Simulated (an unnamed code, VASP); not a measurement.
**One calculation of ZnSe7, two programs**

```
Zn Se
1.0
     4.16325   -4.30482    0.00000
     4.16325    4.30482    0.00000
     0.00000    0.00000    7.32685
Zn Se
1 7
Direct
  0.50000 0.50000 0.00000
  0.69515 0.30485 0.50000
  0.30485 0.69515 0.50000
  0.00000 0.50000 0.17944
  0.50000 0.00000 0.82056
  0.00000 0.50000 0.82056
  0.50000 0.00000 0.17944
  0.00000 0.00000 0.00000
```

Alike in both runs: task relaxation of cell and atoms; functional PBE; k mesh 3 × 3 × 2; occupations gaussian, width 0.2 eV; no spin polarisation.

|  | VASP | unnamed code |
| --- | --- | --- |
| version | VASP 6.6.1 | unnamed code |
| potentials or method | VASP PAW PBE potentials, release 64 (Zn, Se), cutoff 600 eV | scalar-relativistic, plane waves, PAW |
| valence electrons in the cell | 54 | 124 |

The unnamed code gave:

| Item | Value |
| --- | --- |
| gap on the k mesh at the Fermi level, each at its own relaxed structure (eV) | none |
| relaxed volume (Å³/atom) | 22.00 |
| relaxed length of the cell vector where the two differ most in proportion (Å) | 7.346 |

**Question.** Estimate VASP's values.

**Answer.** gap on the k mesh at the Fermi level, each at its own relaxed structure (eV): none; relaxed volume (Å³/atom): 22.36; relaxed length of the cell vector where the two differ most in proportion (Å): 7.169.

A gap of «none» marks a metal or a gap that the smearing closes. VASP's potentials hold 54 valence electrons a cell and the unnamed code's 124, so a difference there can come from the potentials and not from the codes.

The k mesh is coarse, so the values compare programs but aren't converged. Noted on VASP's run: the volume moved by over 15 %.

Time and hardware:

- unnamed code: 110 s of wall time on 1 thread of an Intel Xeon Platinum 8375C (Ice Lake), started by `dft run input.yaml --threads 1 --pin off --max-ram 2560MiB --backend cpu --events-out ev --progress --plain --runs-dir out`.

Each run was timed once on a host shared with other jobs, which can slow it. The unnamed code's time covers its whole relaxation, of 11 steps. The unnamed code was a development build.
